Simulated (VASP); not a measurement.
# Ta (Im-3m) in VASP: single point with PBEsol+D4

Aim: the single point of Ta with PBEsol+D4.

Program: VASP 6.6.1. These are calculated values, not measurements. Logs are shortened: lines on timing, memory, paths and dates and some standing lists are left out, and cuts for length are marked.

## (1) The cell of the first run

The structure is cubic, space group Im-3m (No. 229). Conventional cell: a = 3.272 Å, b = 3.272 Å, c = 3.272 Å, α = 90.00°, β = 90.00°, γ = 90.00°. Ta (site symmetry m-3m) has 14 Ta at 2.83 to 3.27 Å within 3.7 Å.

## (2) Single point, PBEsol+D4

Input file INCAR:

```
PREC = Accurate ; ENCUT = 500
EDIFF = 1E-6 ; ISMEAR = 0
SIGMA = 0.1 ; LREAL = F
LASPH = T ; NELM = 120
ALGO = Normal ; ISIF = 2
LWAVE = F ; LCHARG = T
GGA = PS ; IVDW = 13
LELF = T ; LVHAR = T
NBANDS = 12 ; GGA_COMPAT = F
```

Input file KPOINTS:

```
Automatic mesh
0
Gamma
  18 18 18
```

Input file POSCAR:

```
Ta
1.0
   -1.6358967564      1.6358967564      1.6358967564
    1.6358967564     -1.6358967564      1.6358967564
    1.6358967564      1.6358967564     -1.6358967564
Ta
1
Direct
    0.0000000000      0.0000000000      0.0000000000
```

Potentials or basis: VASP PAW PBE potentials, release 64 (Ta_pv).

Run with:

```console
> cat potpaw_PBE.64/Ta_pv/POTCAR > POTCAR
> mpirun -np 1 vasp_std > vasp.out
```

OUTCAR:

```text
PREC = Accurate
   ENCUT = 500
   EDIFF = 1E-6
   ISMEAR = 0
   LREAL = F
   LASPH = T
   NELM = 120
   ISIF = 2
   GGA = PS
   IVDW = 13

 ion  position               nearest neighbor table
   1  0.000  0.000  0.000-

  LATTYP: Found a body centered cubic cell.
 ALAT       =     3.2717935128

  Lattice vectors:

 A1 = (  -1.6358967564,   1.6358967564,   1.6358967564)
 A2 = (   1.6358967564,  -1.6358967564,   1.6358967564)
 A3 = (   1.6358967564,   1.6358967564,  -1.6358967564)

Analysis of symmetry for initial positions (statically):
=====================================================================
 Subroutine PRICEL returns:
 Original cell was already a primitive cell.

 Routine SETGRP: Setting up the symmetry group for a
 body centered cubic supercell.

 Subroutine GETGRP returns: Found 48 space group operations
 (whereof 48 operations were pure point group operations)
 out of a pool of 48 trial point group operations.

The static configuration has the point symmetry O_h .

Analysis of symmetry for dynamics (positions and initial velocities):
=====================================================================
 Subroutine PRICEL returns:
 Original cell was already a primitive cell.

 Routine SETGRP: Setting up the symmetry group for a
 body centered cubic supercell.

 Subroutine GETGRP returns: Found 48 space group operations
 (whereof 48 operations were pure point group operations)
 out of a pool of 48 trial point group operations.

The dynamic configuration has the point symmetry O_h .

 Subroutine INISYM returns: Found 48 space group operations
 (whereof 48 operations are pure point group operations),
 and found     1 'primitive' translations

----------------------------------------------------------------------------------------

                                     Primitive cell

  volume of cell :      17.5117

  direct lattice vectors                    reciprocal lattice vectors
    -1.635896756  1.635896756  1.635896756     0.000000000  0.305642760  0.305642760
     1.635896756 -1.635896756  1.635896756     0.305642760  0.000000000  0.305642760
     1.635896756  1.635896756 -1.635896756     0.305642760  0.305642760  0.000000000

  length of vectors
     2.833456298  2.833456298  2.833456298     0.432244137  0.432244137  0.432244137

  position of ions in fractional coordinates (direct lattice)
     0.000000000  0.000000000  0.000000000

  ion indices of the primitive-cell ions
   primitive index   ion index
                 1           1

----------------------------------------------------------------------------------------

 KPOINTS: Automatic mesh

Automatic generation of k-mesh.
 Grid dimensions read from file:
 generate k-points for:   18   18   18

 Generating k-lattice:

  Cartesian coordinates                     Fractional coordinates (reciprocal lattice)
     0.000000000  0.016980153  0.016980153     0.055555556  0.000000000  0.000000000
     0.016980153  0.000000000  0.016980153     0.000000000  0.055555556  0.000000000
     0.016980153  0.016980153  0.000000000     0.000000000  0.000000000  0.055555556

  Length of vectors
     0.024013563  0.024013563  0.024013563

  Shift w.r.t. Gamma in fractional coordinates (k-lattice)
     0.000000000  0.000000000  0.000000000

 Subroutine IBZKPT returns following result:
 ===========================================

 Found    195 irreducible k-points:

 Following reciprocal coordinates:
            Coordinates               Weight
  0.000000  0.000000  0.000000      1.000000
  0.055556  0.000000  0.000000     12.000000
  0.111111  0.000000  0.000000     12.000000
  0.166667  0.000000  0.000000     12.000000
  0.222222  0.000000  0.000000     12.000000
  0.277778  0.000000  0.000000     12.000000
[... 16 lines left out ...]
  0.333333  0.111111  0.000000     48.000000
  0.388889  0.111111  0.000000     48.000000
 [... further k-points ...]
   k-points           NKPTS =    195   k-points in BZ     NKDIM =    195   number of bands    NBANDS=     12
   number of dos      NEDOS =    301   number of ions     NIONS =      1
   total plane-waves  NPLWV =  13824
   dimension x,y,z NGX =    24 NGY =   24 NGZ =   24
   dimension x,y,z NGXF=    48 NGYF=   48 NGZF=   48
   ions per type =               1
   NGX,Y,Z   is equivalent  to a cutoff of  14.08, 14.08, 14.08 a.u.
   NGXF,Y,Z  is equivalent  to a cutoff of  28.16, 28.16, 28.16 a.u.
 SYSTEM =  unknown system
   PREC   = accura    normal or accurate (medium, high low for compatibility)
   ISTART =      0    job   : 0-new  1-cont  2-samecut
   ICHARG =      2    charge: 1-file 2-atom 10-const
   ISPIN  =      1    spin polarized calculation?
   LNONCOLLINEAR =      F non collinear calculations
   LSORBIT =      F    spin-orbit coupling
   LASPH  =      T    aspherical Exc in radial PAW
   ENCUT  =  500.0 eV  36.75 Ry    6.06 a.u.   5.17  5.17  5.17*2*pi/ulx,y,z
   NELM   =    120;   NELMIN=  2; NELMDL= -5     # of ELM steps
   EDIFF  = 0.1E-05   stopping-criterion for ELM
   LREAL  =      F    real-space projection
   EDIFFG = 0.1E-04   stopping-criterion for IOM
   NSW    =      0    number of steps for IOM
   IBRION =     -1    ionic relax: 0-MD 1-quasi-New 2-CG
   NFREE  =      0    steps in history (QN), initial steepest desc. (CG)
   ISIF   =      2    stress and relaxation
   ISYM   =      2    0-nonsym 1-usesym 2-fastsym
   POTIM  = 0.5000    time-step for ionic-motion
   TEBEG  =    0.0;   TEEND  =   0.0 temperature during run
   PSTRESS=    0.0 pullay stress
   NELECT =      11.0000    total number of electrons
   NUPDOWN=      -1.0000    fix difference up-down
   EMIN   =  10.00;   EMAX   =-10.00  energy-range for DOS
   EFERMI =   0.00;   METHOD = LEGACY
   ISMEAR =     0;   SIGMA  =   0.10  broadening in eV -4-tet -1-fermi 0-gaus
   EFERMI_NEDOS =   21; number of points for ismear=-14 and -15
   IALGO  =     38    algorithm
   IMIX   =      4    mixing-type and parameters
     AMIX     =   0.40;   BMIX     =  1.00
     AMIX_MAG =   1.60;   BMIX_MAG =  1.00
  volume/ion in A,a.u.               =      17.51       118.17
  Fermi-wavevector in a.u.,A,eV,Ry     =   1.402049  2.649488 26.745533  1.965741
  Thomas-Fermi vector in A             =   2.524849
   LORBIT       =      0    0 simple, 1 ext, 2 COOP (PROOUT), +10 PAW based schemes
   GGA     = PS    functional components
   LHFCALC =     F    Hartree Fock is set to
   AEXX    =    0.0000 exact exchange contribution
   IVDW    =    13    specifies the selected vdW correction
   LEPSILON=     F    determine dielectric tensor
   LRPA    =     F    only Hartree local field effects (RPA)
 non-spin polarized calculation
 Gauss-broadening in eV      SIGMA  =   0.10
  energy-cutoff  :      500.00
  volume of cell :       17.51
 maximum number of plane-waves:       466
 NGX is ok and might be reduce to    24

 number of electron      11.0000001 magnetization

 Free energy of the ion-electron system (eV)
  ---------------------------------------------------
  ext. energy  EPLUGINS =         0.00000000
  ---------------------------------------------------
  free energy    TOTEN  =       -12.55434266 eV

  energy without entropy =      -12.54848162  energy(sigma->0) =      -12.55141214

 E-fermi :   5.5575     XC(G=0): -12.8728

 val. band max:        5.5547008134   @ k =  -0.2778   0.3889   0.1111
 cond. band min:       5.5602966804   @ k =   0.1111   0.1111   0.0000
 fundamental gap:      0.0055958670
 Fermi energy:         5.5575365250

 k-point     1 :       0.0000    0.0000    0.0000
  band No.  band energies     occupation
      1     -27.3600      2.00000
      2     -27.3600      2.00000
      3     -27.3600      2.00000
      4      -2.4875      2.00000
      5       6.2702      0.00000
      6       6.2702      0.00000
      7       6.2702      0.00000
      8       9.6414      0.00000
      9       9.6414      0.00000
     10      20.7231      0.00000
     11      20.7231      0.00000
     12      20.7231      0.00000

 k-point     2 :       0.0556    0.0000    0.0000
  band No.  band energies     occupation
      1     -27.4029      2.00000
      2     -27.3731      2.00000
      3     -27.3603      2.00000
      4      -2.3436      2.00000
      5       6.1759      0.00000
      6       6.2441      0.00000
      7       6.4110      0.00000
      8       9.4843      0.00000
      9       9.6411      0.00000
     10      20.3132      0.00000
     11      20.8553      0.00000
     12      20.9739      0.00000

 k-point     3 :       0.1111    0.0000    0.0000
  band No.  band energies     occupation
      1     -27.5248      2.00000
      2     -27.4104      2.00000
      3     -27.3611      2.00000
      4      -1.9277      2.00000
      5       5.9163      0.00000
      6       6.1331      0.00000
      7       6.8291      0.00000
      8       9.1577      0.00000
      9       9.6487      0.00000
     10      20.3124      0.00000
     11      21.1905      0.00000
     12      21.7010      0.00000
[... 286 lines left out ...]
 k-point    23 :       0.3333    0.1111    0.0000
  band No.  band energies     occupation
      1     -28.4871      2.00000
      2     -27.7688      2.00000
      3     -27.4244      2.00000
      4       1.4001      2.00000
      5       4.1805      2.00000
      6       5.6784      0.08730
      7       9.3302      0.00000
      8      10.5521      0.00000
      9      12.6880      0.00000
     10      18.3608      0.00000
     11      19.5871      0.00000
     12      20.3449      0.00000

 k-point    24 :       0.3889    0.1111    0.0000
  band No.  band energies     occupation
      1     -28.5747      2.00000
      2     -27.8122      2.00000
      3     -27.4261      2.00000
      4       1.4474      2.00000
      5       4.0423      2.00000
      6       6.3020      0.00000
      7       9.4013      0.00000
      8      10.7524      0.00000
      9      13.7350      0.00000
     10      17.4397      0.00000
     11      18.7714      0.00000
     12      20.3323      0.00000

 [... further k-points ...]

------------------------ aborting loop because EDIFF is reached ----------------------------------------

  DFT-D4 for vdW energy calculation

  Edisp (eV):   -0.19096

  FORCE on cell =-STRESS in cart. coord.  units (eV):
  Direction    XX          YY          ZZ          XY          YZ          ZX
  --------------------------------------------------------------------------------------
  -------------------------------------------------------------------------------------
  Total       0.02310     0.02310     0.02310     0.00000     0.00000    -0.00000
  in kB       2.11370     2.11370     2.11370     0.00000     0.00000    -0.00000
  external pressure =        2.11 kB  Pullay stress =        0.00 kB

 VOLUME and BASIS-vectors are now :
 -----------------------------------------------------------------------------
  energy-cutoff  :      500.00
  volume of cell :       17.51
      direct lattice vectors                 reciprocal lattice vectors
    -1.635896756  1.635896756  1.635896756     0.000000000  0.305642760  0.305642760
     1.635896756 -1.635896756  1.635896756     0.305642760  0.000000000  0.305642760
     1.635896756  1.635896756 -1.635896756     0.305642760  0.305642760  0.000000000

 POSITION                                       TOTAL-FORCE (eV/Angst)
 -----------------------------------------------------------------------------------
      0.00000      0.00000      0.00000        -0.000000     -0.000000      0.000000
 -----------------------------------------------------------------------------------
    total drift:                                0.000000      0.000000      0.000000

  FREE ENERGIE OF THE ION-ELECTRON SYSTEM (eV)
  ---------------------------------------------------
  free  energy   TOTEN  =       -12.7453047856 eV

  energy  without entropy=      -12.7394437520  energy(sigma->0) =      -12.74237427
```

Wall time 21 s (1 thread of Intel Xeon 8481C, shared host); peak memory 0.17 GiB.

What came out:

```
Free energy                : -12.7453 eV
Pressure                   : 0.2 GPa
Band gap on the k mesh     : zero (an odd number of electrons rules out a gap without spin polarisation)
Dispersion energy per atom : -0.191 eV
```

Caveat: the PAW data sets were made with another functional, which shifts forces and pressure a little; spin-orbit coupling is left out, which moves the levels of the heavy elements.
